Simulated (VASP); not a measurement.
# TaN (P6_3mc) in VASP: single point with PBEsol+U

Aim: the single point of TaN with PBEsol+U.

All numbers are computed with VASP 6.6.1; they aren't measurements. Logs are shortened: lines on timing, memory, paths and dates and some standing lists are left out, and cuts for length are marked.

### 1 The cell of the first run

It takes space group P6_3mc (No. 186, hexagonal). Conventional cell: a = 3.050 Å, b = 3.050 Å, c = 4.940 Å, α = 90.00°, β = 90.00°, γ = 120.00°. Ta (site symmetry 3m) has 4 N at 1.85 to 1.90 Å within 2.5 Å. N (site symmetry 3m) has 4 Ta at 1.85 to 1.90 Å within 2.5 Å.

### 2 Single point, PBEsol+U, collinear spin, ferromagnetic start

File INCAR:

```
SYSTEM = TaN
PREC = Accurate
ENCUT = 600
EDIFF = 1E-6
ISMEAR = 0
SIGMA = 0.05
LREAL = .FALSE.
LASPH = .TRUE.
NELM = 200
ALGO = Normal
ISIF = 2
LWAVE = .FALSE.
LCHARG = .FALSE.
ISPIN = 2
MAGMOM = 0.41 0.41 0.41 0.41 0.16 0.16 0.16 0.16
LORBIT = 11
NUPDOWN = 6.0
LMAXMIX = 4
LDAU = .TRUE.
LDAUTYPE = 2
LDAUL = 2 -1
LDAUU = 2 0
LDAUJ = 0 0
LDAUPRINT = 1
GGA = PS
NBANDS = 46
GGA_COMPAT = .FALSE.
```

File KPOINTS:

```
regular mesh
0
G
  8 8 5
  0 0 0
```

File POSCAR:

```
TaN
1.0
    3.0500020400      0.0000000000      0.0000000000
   -3.0500020400      5.2827585000      0.0000000000
    0.0000000000      0.0000000000      4.9400015300
Ta N
4 4
Direct
    0.3333333333      0.3333333334      0.0000000000
    0.6666666667      0.1666666666      0.5000000000
    0.3333333333      0.8333333333      0.0000000000
    0.6666666667      0.6666666666      0.5000000000
    0.3333333333      0.3333333334      0.3850000000
    0.6666666667      0.1666666666      0.8850000000
    0.3333333333      0.8333333333      0.3850000000
    0.6666666667      0.6666666666      0.8850000000
```

Potentials or basis: VASP PAW PBE potentials, release 64 (Ta_pv, N).

On the command line:

```bash
$ cat potpaw_PBE.64/Ta_pv/POTCAR potpaw_PBE.64/N/POTCAR > POTCAR
$ mpirun -np 1 vasp_std > vasp.out
```

OUTCAR:

```text
SYSTEM = TaN
   PREC = Accurate
   ENCUT = 600
   EDIFF = 1E-6
   ISMEAR = 0
   LREAL = .FALSE.
   LASPH = .TRUE.
   NELM = 200
   ISIF = 2
   ISPIN = 2
   LORBIT = 11
   NUPDOWN = 6.0
   GGA = PS

 ion  position               nearest neighbor table
   1  0.333  0.333  0.000-   6 1.85   8 1.85   6 1.85   5 1.90   2 3.03   2 3.03   4 3.03   4 3.03
                             2 3.03   2 3.03   3 3.05   3 3.05   3 3.05   3 3.05
   2  0.667  0.167  0.500-   5 1.85   7 1.85   5 1.85   6 1.90   1 3.03   1 3.03   3 3.03   3 3.03
                             1 3.03   1 3.03   4 3.05   4 3.05   4 3.05   4 3.05
   3  0.333  0.833  0.000-   8 1.85   8 1.85   6 1.85   7 1.90   4 3.03   4 3.03   4 3.03   4 3.03
                             2 3.03   2 3.03   1 3.05   1 3.05   1 3.05   1 3.05
   4  0.667  0.667  0.500-   7 1.85   5 1.85   7 1.85   8 1.90   3 3.03   3 3.03   1 3.03   1 3.03
                             3 3.03   3 3.03   2 3.05   2 3.05   2 3.05   2 3.05
   5  0.333  0.333  0.385-   2 1.85   4 1.85   2 1.85   1 1.90
   6  0.667  0.167  0.885-   1 1.85   3 1.85   1 1.85   2 1.90
   7  0.333  0.833  0.385-   4 1.85   4 1.85   2 1.85   3 1.90
   8  0.667  0.667  0.885-   3 1.85   1 1.85   3 1.85   4 1.90

  LATTYP: Found a simple orthorhombic cell.
 ALAT       =     3.0500020400
 B/A-ratio  =     1.6196715495
 C/A-ratio  =     1.7320508087

  Lattice vectors:

 A1 = (  -3.0500020400,   0.0000000000,   0.0000000000)
 A2 = (   0.0000000000,   0.0000000000,   4.9400015300)
 A3 = (   0.0000000000,   5.2827585000,   0.0000000000)

Analysis of symmetry for initial positions (statically):
=====================================================================
 Subroutine PRICEL returns following result:

  LATTYP: Found a hexagonal cell.
 ALAT       =     3.0500020400
 C/A-ratio  =     1.6196715495
[... 12 lines left out ...]
 Subroutine GETGRP returns: Found  4 space group operations
 (whereof  2 operations were pure point group operations)
 out of a pool of  8 trial point group operations.

The static configuration has the point symmetry C_1h.
 The point group associated with its full space group is C_2v.

Analysis of symmetry for dynamics (positions and initial velocities):
=====================================================================
 Subroutine PRICEL returns following result:

  LATTYP: Found a hexagonal cell.
 ALAT       =     3.0500020400
 C/A-ratio  =     1.6196715495
[... 12 lines left out ...]
 Subroutine GETGRP returns: Found  4 space group operations
 (whereof  2 operations were pure point group operations)
 out of a pool of  8 trial point group operations.

The dynamic configuration has the point symmetry C_1h.
 The point group associated with its full space group is C_2v.

Analysis of structural, dynamic, and magnetic symmetry:
=====================================================================
 Subroutine PRICEL returns following result:

  LATTYP: Found a hexagonal cell.
 ALAT       =     3.0500020400
 C/A-ratio  =     1.6196715495
[... 12 lines left out ...]
 Subroutine GETGRP returns: Found  4 space group operations
 (whereof  2 operations were pure point group operations)
 out of a pool of  8 trial point group operations.

The overall configuration has the point symmetry C_1h.
 The point group associated with its full space group is C_2v.

 Subroutine INISYM returns: Found  4 space group operations
 (whereof  2 operations are pure point group operations),
 and found     2 'primitive' translations

----------------------------------------------------------------------------------------

                                     Primitive cell

  volume of cell :      39.7977

  direct lattice vectors                    reciprocal lattice vectors
     3.050002040  0.000000000  0.000000000     0.327868633  0.189295043  0.000000000
    -1.525001020  2.641379251  0.000000000     0.000000000  0.378590087  0.000000000
[... 103 lines left out ...]
   EFERMI =   0.00;   METHOD = LEGACY
   ISMEAR =     0;   SIGMA  =   0.05  broadening in eV -4-tet -1-fermi 0-gaus
   EFERMI_NEDOS =   21; number of points for ismear=-14 and -15
   IALGO  =     38    algorithm
   IMIX   =      4    mixing-type and parameters
     AMIX     =   0.40;   BMIX     =  1.00
     AMIX_MAG =   1.60;   BMIX_MAG =  1.00
  volume/ion in A,a.u.               =       9.95        67.14
  Fermi-wavevector in a.u.,A,eV,Ry     =   1.522318  2.876765 31.530867  2.317453
  Thomas-Fermi vector in A             =   2.630914
   LORBIT       =     11    0 simple, 1 ext, 2 COOP (PROOUT), +10 PAW based schemes
 LDA+U is selected, type is set to LDAUTYPE =  2
   angular momentum for each species LDAUL =     2   -1
   U (eV)           for each species LDAUU =   2.0  0.0
   J (eV)           for each species LDAUJ =   0.0  0.0
   GGA     = PS    functional components
   LHFCALC =     F    Hartree Fock is set to
   AEXX    =    0.0000 exact exchange contribution
   IVDW    =     0    specifies the selected vdW correction
   LEPSILON=     F    determine dielectric tensor
   LRPA    =     F    only Hartree local field effects (RPA)
 spin polarized calculation
 Gauss-broadening in eV      SIGMA  =   0.05
  energy-cutoff  :      600.00
  volume of cell :       79.60
 maximum number of plane-waves:      2678
   NGX = 13   NGY = 25   NGZ = 19

atom =   1  type =  1  l = 2

 onsite density matrix

spin component  1
[... 116 lines left out ...]
  o =  0.1354  v =  0.0000  0.0000  0.0000  0.0000  0.0000  0.0000  0.8415  0.0011 -0.0000  0.5403      0.0000  0.0000  0.0000  0.0000  0.0000  0.0000  0.0000  0.0000  0.0000  0.0000
  o =  0.1362  v =  0.0000  0.0000  0.0000  0.0000  0.0000  0.5402  0.0000  0.0000  0.8416  0.0000      0.0000  0.0000  0.0000  0.0000  0.0000  0.0000  0.0000  0.0000  0.0000  0.0000
  o =  0.2676  v =  0.0000  0.0000  0.0000  0.0000  0.0000  0.0000 -0.0219 -0.9991  0.0000  0.0363      0.0000  0.0000  0.0000  0.0000  0.0000  0.0000  0.0000  0.0000  0.0000  0.0000
  o =  0.2779  v =  0.0000  0.0000  0.0000  0.0000  0.0000 -0.8416  0.0000  0.0000  0.5402  0.0000      0.0000  0.0000  0.0000  0.0000  0.0000  0.0000  0.0000  0.0000  0.0000  0.0000
  o =  0.2781  v =  0.0000  0.0000  0.0000  0.0000  0.0000  0.0000  0.5399 -0.0424  0.0000 -0.8407      0.0000  0.0000  0.0000  0.0000  0.0000  0.0000  0.0000  0.0000  0.0000  0.0000
  o =  0.3622  v =  0.4995  0.0000 -0.0000  0.8663  0.0000  0.0000  0.0000  0.0000  0.0000  0.0000      0.0000  0.0000  0.0000  0.0000  0.0000  0.0000  0.0000  0.0000  0.0000  0.0000
  o =  0.3627  v =  0.0000 -0.8702 -0.0082 -0.0000 -0.4926  0.0000  0.0000  0.0000  0.0000  0.0000      0.0000  0.0000  0.0000  0.0000  0.0000  0.0000  0.0000  0.0000  0.0000  0.0000
  o =  0.3877  v =  0.0000  0.0118 -0.9999 -0.0000 -0.0040  0.0000  0.0000  0.0000  0.0000  0.0000      0.0000  0.0000  0.0000  0.0000  0.0000  0.0000  0.0000  0.0000  0.0000  0.0000
  o =  0.4079  v = -0.8663  0.0000 -0.0000  0.4995  0.0000  0.0000  0.0000  0.0000  0.0000  0.0000      0.0000  0.0000  0.0000  0.0000  0.0000  0.0000  0.0000  0.0000  0.0000  0.0000
  o =  0.4089  v =  0.0000 -0.4925 -0.0093 -0.0000  0.8703  0.0000  0.0000  0.0000  0.0000  0.0000      0.0000  0.0000  0.0000  0.0000  0.0000  0.0000  0.0000  0.0000  0.0000  0.0000

 number of electron      64.0000000 magnetization       6.0000492

 Free energy of the ion-electron system (eV)
  ---------------------------------------------------
  ext. energy  EPLUGINS =         0.00000000
  ---------------------------------------------------
  free energy    TOTEN  =       -69.60927935 eV

  energy without entropy =      -69.60332807  energy(sigma->0) =      -69.60630371

 E-fermi :   8.4368     XC(G=0): -13.6429

 val. band max:       10.9115218791   @ k =  -0.2500   0.1250   0.4000
 cond. band min:       8.4419975678   @ k =  -0.3750   0.2500   0.0000
 fundamental gap:     -2.4695243113
 Fermi energy:        10.9172970729

 spin component 1

 k-point     1 :       0.0000    0.0000    0.0000
  band No.  band energies     occupation
      1     -26.7589      1.00000
      2     -26.7482      1.00000
      3     -26.5492      1.00000
      4     -26.1404      1.00000
      5     -25.9410      1.00000
      6     -25.7114      1.00000
[... 2249 lines left out ...]
     43      16.8049      0.00000
     44      16.8049      0.00000

 [... further k-points ...]

 [bands above 44 left out]

------------------------ aborting loop because EDIFF is reached ----------------------------------------

  FORCE on cell =-STRESS in cart. coord.  units (eV):
  Direction    XX          YY          ZZ          XY          YZ          ZX
  --------------------------------------------------------------------------------------
  -------------------------------------------------------------------------------------
  Total       78.6534685     78.5482979     65.5553453      0.0000000      0.0000000      0.0000000
  in kB     1583.2171689   1581.1001870   1319.5647967      0.0000000      0.0000000      0.0000000
  external PRESSURE =    1494.6273842 kB  Pullay stress =       0.0000000 kB

 VOLUME and BASIS-vectors are now :
 -----------------------------------------------------------------------------
  energy-cutoff  :      600.00
  volume of cell :       79.60
      direct lattice vectors                 reciprocal lattice vectors
     3.050002040  0.000000000  0.000000000     0.327868633  0.189295043  0.000000000
    -3.050002040  5.282758500  0.000000000     0.000000000  0.189295043  0.000000000
     0.000000000  0.000000000  4.940001530     0.000000000  0.000000000  0.202429087

 POSITION                                       TOTAL-FORCE (eV/Angst)
 -----------------------------------------------------------------------------------
     -0.00000      1.76092      0.00000         0.000000      0.003628      1.413498
      1.52500      0.88046      2.47000         0.000000     -0.003628      1.413498
     -1.52500      4.40230      0.00000         0.000000      0.003628      1.413498
      0.00000      3.52184      2.47000         0.000000     -0.003628      1.413498
     -0.00000      1.76092      1.90190         0.000000      0.007247     -1.413498
      1.52500      0.88046      4.37190         0.000000     -0.007247     -1.413498
     -1.52500      4.40230      1.90190         0.000000      0.007247     -1.413498
      0.00000      3.52184      4.37190         0.000000     -0.007247     -1.413498
 -----------------------------------------------------------------------------------
    total drift:                               -0.000000      0.000000     -0.000154

  FREE ENERGIE OF THE ION-ELECTRON SYSTEM (eV)
  ---------------------------------------------------
  free  energy   TOTEN  =       -69.6092793484 eV

  energy  without entropy=      -69.6033280688  energy(sigma->0) =      -69.60630371

 total charge

# of ion       s       p       d       tot
------------------------------------------
    1        0.416   6.407   2.954   9.777
    2        0.416   6.407   2.954   9.777
    3        0.416   6.407   2.954   9.777
    4        0.416   6.407   2.954   9.777
    5        1.296   2.762   0.000   4.058
    6        1.296   2.762   0.000   4.058
    7        1.296   2.762   0.000   4.058
    8        1.296   2.762   0.000   4.058
--------------------------------------------------
tot          6.847  36.676  11.815  55.337

 magnetization (x)

# of ion       s       p       d       tot
------------------------------------------
    1        0.025   0.060   0.823   0.907
    2        0.025   0.060   0.823   0.907
    3        0.025   0.060   0.823   0.907
    4        0.025   0.060   0.823   0.907
    5        0.011   0.120   0.000   0.131
    6        0.011   0.120   0.000   0.131
    7        0.011   0.120   0.000   0.131
    8        0.011   0.120   0.000   0.131
--------------------------------------------------
tot          0.143   0.718   3.292   4.153
```

It took 15 min on 1 thread of Intel Xeon 8259CL, shared host; peak memory 0.57 GiB.

Results:

```
Free energy                                           : -69.6093 eV
Pressure                                              : 149.5 GPa
Largest force                                         : 1.414 eV/Å
Net moment                                            : 6.00 μB per cell
Site moments                                          : Ta +0.91; N +0.13 μB
Valence electrons inside the program's atomic spheres : Ta 9.78; N 4.06
```

Forces in eV/Å, atoms in the order of the input:
```
Ta   0.000  0.004  1.413
Ta   0.000 -0.004  1.413
Ta   0.000  0.004  1.413
Ta   0.000 -0.004  1.413
N    0.000  0.007 -1.413
N    0.000 -0.007 -1.413
N    0.000  0.007 -1.413
N    0.000 -0.007 -1.413
```

Stress tensor (GPa, compression positive):
```
158.32   0.00   0.00
  0.00 158.11   0.00
  0.00   0.00 131.96
```

Eigenvalues of the final occupation matrices:
```csv
site,spin,trace,eigenvalues
site 1 d,1,1.93,0.36 0.36 0.39 0.41 0.41
site 1 d,2,1.09,0.14 0.14 0.27 0.28 0.28
site 2 d,1,1.93,0.36 0.36 0.39 0.41 0.41
site 2 d,2,1.09,0.14 0.14 0.27 0.28 0.28
site 3 d,1,1.93,0.36 0.36 0.39 0.41 0.41
site 3 d,2,1.09,0.14 0.14 0.27 0.28 0.28
site 4 d,1,1.93,0.36 0.36 0.39 0.41 0.41
site 4 d,2,1.09,0.14 0.14 0.27 0.28 0.28
```

Caveat: the moment is held away from its start; the stress differs along the axes, from 132 to 158 GPa; the PAW data sets were made with another functional, which shifts forces and pressure a little; spin-orbit coupling is left out, which moves the levels of the heavy elements; the total moment is fixed, so each spin has its own Fermi level and the state may be an excited one. The state reached can hang on the start; a lower one may exist.
